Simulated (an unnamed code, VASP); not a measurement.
ZnO: VASP beside the unnamed code

```
CELL_PARAMETERS angstrom
3.88699 0.00000 0.00000
0.00000 3.88699 0.00000
0.00000 0.00000 30.00000
ATOMIC_POSITIONS crystal
Zn 0.00000 0.00000 0.50000
Zn 0.50000 0.50000 0.50000
O 0.00000 0.50000 0.51791
O 0.50000 0.00000 0.48209
```

Alike in both runs: functional PBE; dispersion D3(BJ); k mesh 6 × 6 × 1; occupations gaussian, width 0.1 eV; no spin polarisation.

The unnamed code relaxed the structure, and its values are those at the end. VASP's run is a single point on that final structure, the one shown.

|  | VASP | unnamed code |
| --- | --- | --- |
| version | VASP 6.6.1 | unnamed code |
| potentials or method | VASP PAW PBE potentials, release 64 (Zn, O), cutoff 520 eV | scalar-relativistic, plane waves, PAW |
| valence electrons in the cell | 36 | 36 |

|  | VASP | unnamed code | unnamed code less VASP |
| --- | --- | --- | --- |
| gap on the k mesh at the Fermi level (eV) | 1.92 | 1.93 | +0.017 |
| least direct gap on the mesh (eV) | 3.00 | 3.04 | +0.031 |
| rms of the force components (eV/Å) | 0.024 | 0.000 | -0.0242 |

Cost of the runs:

|  | VASP | unnamed code |
| --- | --- | --- |
| wall time | not given | 81 s |
| run on | 1 core | 1 thread |
| processor | Intel Xeon Platinum 8259CL (Skylake/Cascade Lake) | Intel Xeon 6975P-C (Granite Rapids) |
| launch command | `mpirun -np 1 vasp_std > vasp.out` | `dft run input.yaml --threads 1 --pin off --max-ram 3072MiB --backend cpu --events-out ev --progress --plain --runs-dir out` |

Each time is that of a single run on a host shared with other jobs, which can slow it. The unnamed code's time covers its whole relaxation, of 18 steps. The unnamed code was a development build. These times show the scale of the cost.
